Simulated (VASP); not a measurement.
# Hf in VASP: single point with PBEsol+D4

Aim: the single point of Hf with PBEsol+D4.

Program: VASP 6.6.1. These are calculated values, not measurements. Logs are shortened: lines on timing, memory, paths and dates and some standing lists are left out, and cuts for length are marked.

## 1. The cell of the first run

The cell holds a slab with vacuum, 4 atoms: a = 3.131 Å, b = 3.131 Å, c = 27.503 Å, α = 90.00°, β = 90.00°, γ = 120.00°.

## 2. Single point, PBEsol+D4

File INCAR:

```
SYSTEM = Hf
PREC = Accurate
ENCUT = 400
EDIFF = 1E-6
ISMEAR = 1
SIGMA = 0.1
LREAL = .FALSE.
LASPH = .TRUE.
NELM = 120
ALGO = Normal
ISIF = 2
LWAVE = .FALSE.
LCHARG = .FALSE.
LDIPOL = .TRUE.
IDIPOL = 3
DIPOL = 0.5 0.5 0.388
GGA = PS
IVDW = 13
NBANDS = 28
GGA_COMPAT = .FALSE.
NELMDL = -8
```

File KPOINTS:

```
Automatic mesh
0
G
  12 12 1
  0 0 0
```

File POSCAR:

```
Hf
1.0
    3.1307380321      0.0000000000      0.0000000000
   -1.5653690161      2.7112986684      0.0000000000
    0.0000000000      0.0000000000     27.5028605914
Hf
4
Direct
    0.3333333333      0.6666666667      0.2545189791
    0.6666666667      0.3333333333      0.3401728051
    0.3333333333      0.6666666667      0.4342784752
    0.6666666667      0.3333333333      0.5244656034
```

Potentials or basis: VASP PAW PBE potentials, release 64 (Hf_pv).

The run is started by

```
cat potpaw_PBE.64/Hf_pv/POTCAR > POTCAR
mpirun -np 1 vasp_std > vasp.out
```

OUTCAR:

```text
SYSTEM = Hf
   PREC = Accurate
   ENCUT = 400
   EDIFF = 1E-6
   ISMEAR = 1
   LREAL = .FALSE.
   LASPH = .TRUE.
   NELM = 120
   ISIF = 2
   GGA = PS
   IVDW = 13
   NELMDL = -8

 ion  position               nearest neighbor table
   1  0.333  0.667  0.255-   2 2.97   2 2.97   2 2.97
   2  0.667  0.333  0.340-   1 2.97   1 2.97   1 2.97   3 3.16   3 3.16   3 3.16
   3  0.333  0.667  0.434-   4 3.07   4 3.07   4 3.07   2 3.16   2 3.16   2 3.16
   4  0.667  0.333  0.524-   3 3.07   3 3.07   3 3.07

  LATTYP: Found a hexagonal cell.
 ALAT       =     3.1307380321
 C/A-ratio  =     8.7847850281

  Lattice vectors:

 A1 = (   3.1307380321,   0.0000000000,   0.0000000000)
 A2 = (  -1.5653690161,   2.7112986684,   0.0000000000)
 A3 = (   0.0000000000,   0.0000000000,  27.5028605914)

Analysis of symmetry for initial positions (statically):
=====================================================================
 Subroutine PRICEL returns:
 Original cell was already a primitive cell.

 Routine SETGRP: Setting up the symmetry group for a
 hexagonal supercell.

 Subroutine GETGRP returns: Found  6 space group operations
 (whereof  6 operations were pure point group operations)
 out of a pool of 24 trial point group operations.

The static configuration has the point symmetry C_3v.

Analysis of symmetry for dynamics (positions and initial velocities):
=====================================================================
 Subroutine PRICEL returns:
 Original cell was already a primitive cell.

 Routine SETGRP: Setting up the symmetry group for a
 hexagonal supercell.

 Subroutine GETGRP returns: Found  6 space group operations
 (whereof  6 operations were pure point group operations)
 out of a pool of 24 trial point group operations.

The dynamic configuration has the point symmetry C_3v.

 Subroutine INISYM returns: Found  6 space group operations
 (whereof  6 operations are pure point group operations),
 and found     1 'primitive' translations

----------------------------------------------------------------------------------------

                                     Primitive cell

  volume of cell :     233.4543

  direct lattice vectors                    reciprocal lattice vectors
     3.130738032  0.000000000  0.000000000     0.319413502  0.184413472  0.000000000
    -1.565369016  2.711298668  0.000000000     0.000000000  0.368826943  0.000000000
     0.000000000  0.000000000 27.502860591     0.000000000  0.000000000  0.036359854

  length of vectors
     3.130738032  3.130738032 27.502860591     0.368826943  0.368826943  0.036359854

  position of ions in fractional coordinates (direct lattice)
     0.333333333  0.666666667  0.254518979
     0.666666667  0.333333333  0.340172805
     0.333333333  0.666666667  0.434278475
     0.666666667  0.333333333  0.524465603

  ion indices of the primitive-cell ions
   primitive index   ion index
                 1           1
                 2           2
                 3           3
                 4           4

----------------------------------------------------------------------------------------

 KPOINTS: Automatic mesh

Automatic generation of k-mesh.
 Grid dimensions read from file:
 generate k-points for:   12   12    1

 Generating k-lattice:

  Cartesian coordinates                     Fractional coordinates (reciprocal lattice)
     0.026617792  0.015367789  0.000000000     0.083333333  0.000000000  0.000000000
     0.000000000  0.030735579  0.000000000     0.000000000  0.083333333  0.000000000
     0.000000000  0.000000000  0.036359854     0.000000000  0.000000000  1.000000000

  Length of vectors
     0.030735579  0.030735579  0.036359854

  Shift w.r.t. Gamma in fractional coordinates (k-lattice)
     0.000000000  0.000000000  0.000000000

 Subroutine IBZKPT returns following result:
 ===========================================

 Found     19 irreducible k-points:

 Following reciprocal coordinates:
            Coordinates               Weight
  0.000000  0.000000  0.000000      1.000000
  0.083333  0.000000  0.000000      6.000000
  0.166667  0.000000  0.000000      6.000000
  0.250000  0.000000  0.000000      6.000000
  0.333333  0.000000  0.000000      6.000000
  0.416667  0.000000  0.000000      6.000000
[... 11 lines left out ...]
  0.333333  0.250000  0.000000     12.000000
  0.333333  0.333333  0.000000      2.000000
   k-points           NKPTS =     19   k-points in BZ     NKDIM =     19   number of bands    NBANDS=     28
   number of dos      NEDOS =    301   number of ions     NIONS =      4
   total plane-waves  NPLWV =  72000
   dimension x,y,z NGX =    20 NGY =   20 NGZ =  180
   dimension x,y,z NGXF=    40 NGYF=   40 NGZF=  360
   ions per type =               4
   NGX,Y,Z   is equivalent  to a cutoff of  10.62, 10.62, 10.88 a.u.
   NGXF,Y,Z  is equivalent  to a cutoff of  21.24, 21.24, 21.76 a.u.
 SYSTEM =  Hf
   PREC   = accura    normal or accurate (medium, high low for compatibility)
   ISTART =      0    job   : 0-new  1-cont  2-samecut
   ICHARG =      2    charge: 1-file 2-atom 10-const
   ISPIN  =      1    spin polarized calculation?
   LNONCOLLINEAR =      F non collinear calculations
   LSORBIT =      F    spin-orbit coupling
   LASPH  =      T    aspherical Exc in radial PAW
   ENCUT  =  400.0 eV  29.40 Ry    5.42 a.u.   5.11  5.11 44.85*2*pi/ulx,y,z
   NELM   =    120;   NELMIN=  2; NELMDL= -8     # of ELM steps
   EDIFF  = 0.1E-05   stopping-criterion for ELM
   LREAL  =      F    real-space projection
   EDIFFG = 0.1E-04   stopping-criterion for IOM
   NSW    =      0    number of steps for IOM
   IBRION =     -1    ionic relax: 0-MD 1-quasi-New 2-CG
   NFREE  =      0    steps in history (QN), initial steepest desc. (CG)
   ISIF   =      2    stress and relaxation
   ISYM   =      2    0-nonsym 1-usesym 2-fastsym
   POTIM  = 0.5000    time-step for ionic-motion
   TEBEG  =    0.0;   TEEND  =   0.0 temperature during run
   PSTRESS=    0.0 pullay stress
   NELECT =      40.0000    total number of electrons
   NUPDOWN=      -1.0000    fix difference up-down
   EMIN   =  10.00;   EMAX   =-10.00  energy-range for DOS
   EFERMI =   0.00;   METHOD = LEGACY
   ISMEAR =     1;   SIGMA  =   0.10  broadening in eV -4-tet -1-fermi 0-gaus
   EFERMI_NEDOS =   21; number of points for ismear=-14 and -15
   IALGO  =     38    algorithm
   IMIX   =      4    mixing-type and parameters
     AMIX     =   0.40;   BMIX     =  1.00
     AMIX_MAG =   1.60;   BMIX_MAG =  1.00
  volume/ion in A,a.u.               =      58.36       393.86
  Fermi-wavevector in a.u.,A,eV,Ry     =   0.909273  1.718276 11.248983  0.826777
  Thomas-Fermi vector in A             =   2.033298
   LORBIT       =      0    0 simple, 1 ext, 2 COOP (PROOUT), +10 PAW based schemes
   GGA     = PS    functional components
   LHFCALC =     F    Hartree Fock is set to
   AEXX    =    0.0000 exact exchange contribution
   IVDW    =    13    specifies the selected vdW correction
   LEPSILON=     F    determine dielectric tensor
   LRPA    =     F    only Hartree local field effects (RPA)
 non-spin polarized calculation
 Methfessel and Paxton  Order N= 1 SIGMA  =   0.10
  energy-cutoff  :      400.00
  volume of cell :      233.45
 maximum number of plane-waves:      4269
   NGX = 11   NGY = 11   NGZ = 89

 dipolmoment           0.000000      0.000000     -0.001212 electrons x Angstroem

 number of electron      39.9999989 magnetization

 dipolmoment           0.000000      0.000000      0.003597 electrons x Angstroem

 Free energy of the ion-electron system (eV)
  ---------------------------------------------------
  ext. energy  EPLUGINS =         0.00000000
  ---------------------------------------------------
  free energy    TOTEN  =       -39.91662631 eV

  energy without entropy =      -39.90973718  energy(sigma->0) =      -39.91432993

 E-fermi :  -0.9177     XC(G=0):  -4.9971

 val. band max:       -0.9186807463   @ k =   0.0833   0.0833   0.0000
 cond. band min:      -0.9138581113   @ k =   0.1667   0.0833   0.0000
 fundamental gap:      0.0048226350
 Fermi energy:        -0.9177081475

 k-point     1 :       0.0000    0.0000    0.0000
  band No.  band energies     occupation
      1     -31.9003      2.00000
      2     -31.8205      2.00000
      3     -31.2732      2.00000
      4     -31.2503      2.00000
      5     -31.2503      2.00000
      6     -31.1675      2.00000
[... 20 lines left out ...]
     27       0.5376     -0.00000
     28       0.9096     -0.00000

 k-point     2 :       0.0833    0.0000    0.0000
  band No.  band energies     occupation
      1     -31.8858      2.00000
      2     -31.8121      2.00000
      3     -31.3227      2.00000
      4     -31.2666      2.00000
      5     -31.2617      2.00000
      6     -31.2047      2.00000
[... 20 lines left out ...]
     27       0.6407     -0.00000
     28       0.8193     -0.00000

 k-point     3 :       0.1667    0.0000    0.0000
  band No.  band energies     occupation
      1     -31.8470      2.00000
      2     -31.7901      2.00000
      3     -31.4508      2.00000
      4     -31.3809      2.00000
      5     -31.2927      2.00000
      6     -31.2385      2.00000
[... 20 lines left out ...]
     27       0.9516     -0.00000
     28       1.1415      0.00000

 k-point     4 :       0.2500    0.0000    0.0000
  band No.  band energies     occupation
      1     -31.8002      2.00000
      2     -31.7658      2.00000
      3     -31.6190      2.00000
      4     -31.5528      2.00000
      5     -31.3346      2.00000
      6     -31.2864      2.00000
[... 423 lines left out ...]
     27       2.0497      0.00000
     28       2.4729      0.00000

 k-point    18 :       0.3333    0.2500    0.0000
  band No.  band energies     occupation
      1     -31.8364      2.00000
      2     -31.7843      2.00000
      3     -31.7195      2.00000
      4     -31.6809      2.00000
      5     -31.6364      2.00000
      6     -31.5779      2.00000
[... 20 lines left out ...]
     27       2.1979      0.00000
     28       2.9619      0.00000

 k-point    19 :       0.3333    0.3333    0.0000
  band No.  band energies     occupation
      1     -31.7663      2.00000
      2     -31.7393      2.00000
      3     -31.7277      2.00000
      4     -31.6959      2.00000
      5     -31.6742      2.00000
      6     -31.6668      2.00000
[... 20 lines left out ...]
     27       2.2956      0.00000
     28       3.0870      0.00000

------------------------ aborting loop because EDIFF is reached ----------------------------------------

 vacuum level on the upper side and lower side of the slab       (xc-potential included)        -0.299        -0.362

  DFT-D4 for vdW energy calculation

  Edisp (eV):   -0.35841

  FORCE on cell =-STRESS in cart. coord.  units (eV):
  Direction    XX          YY          ZZ          XY          YZ          ZX
  --------------------------------------------------------------------------------------
  -------------------------------------------------------------------------------------
  Total      -1.22679    -1.22679    -1.66765     0.00000     0.00000     0.00000
  in kB      -8.41934    -8.41934   -11.44497     0.00000     0.00000     0.00000
  external pressure =       -9.43 kB  Pullay stress =        0.00 kB

 VOLUME and BASIS-vectors are now :
 -----------------------------------------------------------------------------
  energy-cutoff  :      400.00
  volume of cell :      233.45
      direct lattice vectors                 reciprocal lattice vectors
     3.130738032  0.000000000  0.000000000     0.319413502  0.184413472  0.000000000
    -1.565369016  2.711298668  0.000000000     0.000000000  0.368826943  0.000000000
     0.000000000  0.000000000 27.502860591     0.000000000  0.000000000  0.036359854

 POSITION                                       TOTAL-FORCE (eV/Angst)
 -----------------------------------------------------------------------------------
     -0.00000      1.80753      7.00000         0.000000      0.000000      0.043693
      1.56537      0.90377      9.35573        -0.000000      0.000000     -0.071064
     -0.00000      1.80753     11.94390         0.000000     -0.000000      0.670994
      1.56537      0.90377     14.42430         0.000000      0.000000     -0.643624
 -----------------------------------------------------------------------------------
    total drift:                               -0.000000      0.000000     -0.002237

  FREE ENERGIE OF THE ION-ELECTRON SYSTEM (eV)
  ---------------------------------------------------
  free  energy   TOTEN  =       -40.2750385570 eV

  energy  without entropy=      -40.2681494324  energy(sigma->0) =      -40.27274218

 vacuum level on the upper side and lower side of the slab         3.334         3.272
```

Wall time 9.9 min (1 thread of Intel Xeon 8481C, shared host); peak memory 0.29 GiB.

What came out:

```yaml
Free_energy: -40.2750 eV
Largest_force: 0.671 eV/Å
Band_gap_on_the_k_mesh: zero (bands 20 and 21 overlap by 1.20 eV)
Dispersion_energy_per_atom: -0.090 eV
```

Forces in eV/Å, atoms in the order of the input:
```
Hf   0.000  0.000  0.044
Hf   0.000  0.000 -0.071
Hf   0.000  0.000  0.671
Hf   0.000  0.000 -0.644
```

Caveat: the PAW data sets were made with another functional, which shifts forces and pressure a little; spin-orbit coupling is left out, which moves the levels of the heavy elements.
